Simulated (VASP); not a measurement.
# Be2CdO3: relaxation of cell and atoms with PBE

Be2CdO3:

```
CELL_PARAMETERS angstrom
4.69692 0.00000 0.00000
-2.34846 4.06765 0.00000
0.00000 0.00000 3.32344
ATOMIC_POSITIONS crystal
Be 0.33333 0.66667 0.00000
Be 0.66667 0.33333 0.00000
Cd 0.00000 0.00000 0.00000
O 0.50000 0.00000 0.50000
O 0.50000 0.50000 0.50000
O 0.00000 0.50000 0.50000
```

The cell was built from a structure type or drawn by symmetry, and may not be a known phase.

```json
{"Program": "VASP 6.6.1", "Task": "relaxation of cell and atoms", "Functional": "PBE", "Potentials or basis": "VASP PAW PBE potentials, release 64 (Be, Cd, O)", "Cutoff": "600 eV", "k mesh": "3 × 3 × 4", "Occupations": "gaussian, width 0.15 eV", "Spin": "no spin polarisation", "Dipole correction": "no", "Further INCAR settings": "ALGO = Normal; EDIFF = 1e-07; IBRION = 2; EDIFFG = -0.08; NSW = 36; ISIF = 3"}
```

```json
{"Relaxed volume": "8.79 Å³/atom", "Relaxed cell": "a = 4.930 Å, b = 4.930 Å, c = 2.507 Å, α = 90.00°, β = 90.00°, γ = 120.00°", "Space group after relaxing (to 0.1 Å)": "P6/mmm (No. 191)", "Energy gained by relaxing": "1003.5 meV/atom", "Ionic steps": "8", "Pressure after relaxing": "0.1 GPa", "Band gap on the k mesh": "zero (bands 17 and 18 overlap by 0.46 eV)"}
```

Stress tensor (GPa, compression positive):
```
 0.43  0.00  0.00
 0.00  0.43  0.00
 0.00  0.00 -0.67
```

The path:
```csv
step,energy change (eV),largest force (eV/Å),pressure (GPa),volume (Å³)
1,0.0000,0.0000,-11.08,63.50
2,-5.8639,0.0000,-7.79,55.42
3,-5.9945,0.0000,-4.82,54.47
4,-6.0038,0.0000,-3.72,54.19
5,-6.0035,0.0000,-2.80,53.96
6,-6.0147,0.0000,1.22,52.55
7,-6.0153,0.0000,0.45,52.80
8,-6.0212,0.0000,0.06,52.76
```

Final structure:
```
CELL_PARAMETERS angstrom
4.92990 0.00000 0.00000
-2.46495 4.26942 0.00000
0.00000 0.00000 2.50660
ATOMIC_POSITIONS crystal
Be 0.33333 0.66667 0.00000
Be 0.66667 0.33333 0.00000
Cd 0.00000 0.00000 0.00000
O 0.50000 0.00000 0.50000
O 0.50000 0.50000 0.50000
O 0.00000 0.50000 0.50000
```

Levels at points of the mesh, in eV from the Fermi level:
| k point | band 13 | band 14 | band 15 | band 16 | band 17 | band 18 | band 19 | band 20 | band 21 |
| --- | --- | --- | --- | --- | --- | --- | --- | --- | --- |
| (0.00, 0.00, 0.00) | -1.72 | -0.92 | -0.92 | -0.71 | -0.26 | -0.26 | 7.66 | 8.14 | 8.14 |
| (0.00, 0.00, 0.50) | -2.93 | -2.93 | -0.08 | 0.05 | 0.05 | 2.11 | 4.41 | 4.41 | 5.44 |

It took 2.5 min on 1 thread of Intel Xeon 8259CL (shared host), peak memory 0.22 GiB.

Caveat: the k points lie up to 0.63 Å⁻¹ apart in the final cell; the volume moved by over 15 % at a fixed basis, so the end points are rough; semilocal functionals underestimate gaps, so a narrow gap can read as zero.
